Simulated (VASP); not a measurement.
The system is SiGe2.

```
CELL_PARAMETERS angstrom
4.66386 0.00000 0.00000
-2.33193 4.03902 0.00000
0.00000 0.00000 2.90580
ATOMIC_POSITIONS crystal
Si 0.00000 0.00000 0.00000
Ge 0.33333 0.66667 0.50000
Ge 0.66667 0.33333 0.50000
```

The cell was generated, and may not be a known phase.

- Program: VASP 6.6.1
- Task: relaxation of cell and atoms
- Functional: PBE
- Potentials or basis: VASP PAW PBE potentials, release 64 (Si, Ge_d)
- Cutoff: 600 eV
- k mesh: 6 × 6 × 6
- Occupations: gaussian, width 0.1 eV
- Spin: no spin polarisation

At the start: pressure 0.7 GPa; volume 18.25 Å³/atom.

Problem. Where does the relaxation end?

Solution. Over 10 steps the energy falls by 51.2 meV/atom and the volume is 18.13 Å³/atom (-0.6 %); space group P6/mmm (No. 191, to 0.1 Å) before and after.

The path:
```
step  energy change (eV)  largest force (eV/Å)  pressure (GPa)  volume (Å³)
   1              0.0000                0.0000            0.75        54.74
   2             -0.1380                0.0000           -1.13        55.34
   3             -0.1482                0.0000           -1.21        55.47
   4             -0.1483                0.0000           -1.35        55.49
   5             -0.1530                0.0000            0.08        54.22
   6             -0.1532                0.0000            0.02        54.42
   7             -0.1531                0.0000           -0.19        54.54
   8             -0.1531                0.0000           -0.13        54.51
   9             -0.1535                0.0000           -0.17        54.37
  10             -0.1535                0.0000           -0.08        54.39
```

Final structure:
```xyz
3
Lattice="4.7850 0.0000 0.0000 -2.3925 4.1439 0.0000 0.0000 0.0000 2.7431" Properties=species:S:1:pos:R:3 pbc="T T T"
Si    0.0000    0.0000    0.0000
Ge    0.0000    2.7626    1.3715
Ge    2.3925    1.3813    1.3715
```

Caveat: the k points lie up to 0.38 Å⁻¹ apart in the final cell, too coarse for converged energies and pressures of a metal.

Timing: the PBE cell relaxation behind this (3 atoms in its input) needed 3.4 min (wall time) on one MPI rank of Intel Xeon 6975P-C (Granite Rapids). The command was `mpirun -np 1 vasp_std > vasp.out`. The host was shared, so the time is rough.
